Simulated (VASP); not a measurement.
# BN: relaxation of cell and atoms with PBE

The system is BN.

```
B N
1.0
     2.46472    0.00000    0.00000
     0.00000    7.43184    0.00000
    -1.21812    0.00000    2.18005
B N
2 2
Cartesian
  1.3542 3.7159 1.0812
  0.0097 0.0000 1.6912
  1.1957 3.7159 1.9747
  1.1802 0.0000 1.7931
```

| Item | Value |
| --- | --- |
| Program | VASP 6.6.1 |
| Task | relaxation of cell and atoms |
| Functional | PBE |
| Potentials or basis | VASP PAW PBE potentials, release 64 (B, N) |
| Cutoff | 800 eV |
| k mesh | 8 × 4 × 8 |
| Occupations | gaussian, width 0.1 eV |
| Spin | no spin polarisation |
| Dipole correction | no |
| Second try | crashed |
| Further INCAR settings | ALGO = All; EDIFF = 1e-07; IBRION = 2; EDIFFG = -0.04; NSW = 90; ISIF = 3 |

* Relaxed volume: 10.86 Å³/atom
* Relaxed cell: a = 2.512 Å, b = 7.950 Å, c = 2.511 Å, α = 90.00°, β = 119.97°, γ = 90.00°
* Space group after relaxing (to 0.1 Å): P2_1/m (No. 11)
* Pressure after relaxing: 0.1 GPa
* Largest force after relaxing: 0.032 eV/Å
* Band gap on the k mesh: 4.34 eV (least direct gap 4.55 eV)

Forces in eV/Å, atoms in the order of the input:
```
B   -0.030  0.000  0.010
B    0.025  0.000 -0.009
N    0.023  0.000 -0.006
N   -0.018  0.000  0.004
```

Stress tensor (GPa, compression positive):
```
 0.05  0.00 -0.23
 0.00  0.15  0.00
-0.23  0.00  0.19
```

Final structure:
```xyz
4
Lattice="2.5118 0.0000 0.0469 0.0000 7.9495 0.0000 -1.2946 0.0000 2.1515" Properties=species:S:1:pos:R:3 pbc="T T T"
B     0.0142    3.9748    0.0752
B     0.5945    0.0000    1.0240
N     1.2563    3.9748    0.8238
N     1.8641    0.0000    0.3223
```

Levels at points of the mesh, in eV from the valence-band top:
```tsv
k point	band 6	band 7	band 8	band 9	band 10	band 11
(0.00, 0.00, 0.00)	-1.31	-1.29	-1.29	4.55	8.29	10.69
(0.50, 0.00, 0.00)	-4.06	-1.06	-0.65	4.34	5.35	9.48
(0.00, 0.50, 0.00)	-1.31	-1.29	-1.29	6.03	6.03	11.57
(0.50, 0.50, 0.00)	-4.06	-0.86	-0.86	4.80	4.80	9.74
(0.00, 0.00, 0.50)	-4.07	-1.05	-0.65	4.45	5.24	9.41
(0.50, 0.00, 0.50)	-4.08	-0.86	-0.86	4.66	5.09	9.57
(0.00, 0.50, 0.50)	-4.07	-0.85	-0.85	4.80	4.80	9.73
(0.50, 0.50, 0.50)	-4.09	-0.85	-0.85	4.80	4.80	9.76
```

Run time: 23 min on 4 MPI ranks on AMD EPYC 7R13 Processor (Zen 3), with other jobs on the host, peak memory 0.32 GiB a rank.

Caveat: this functional lacks dispersion, which binds layers or chains, so the pressure and a relaxed spacing across them are unreliable. A k mesh can miss the band edges.
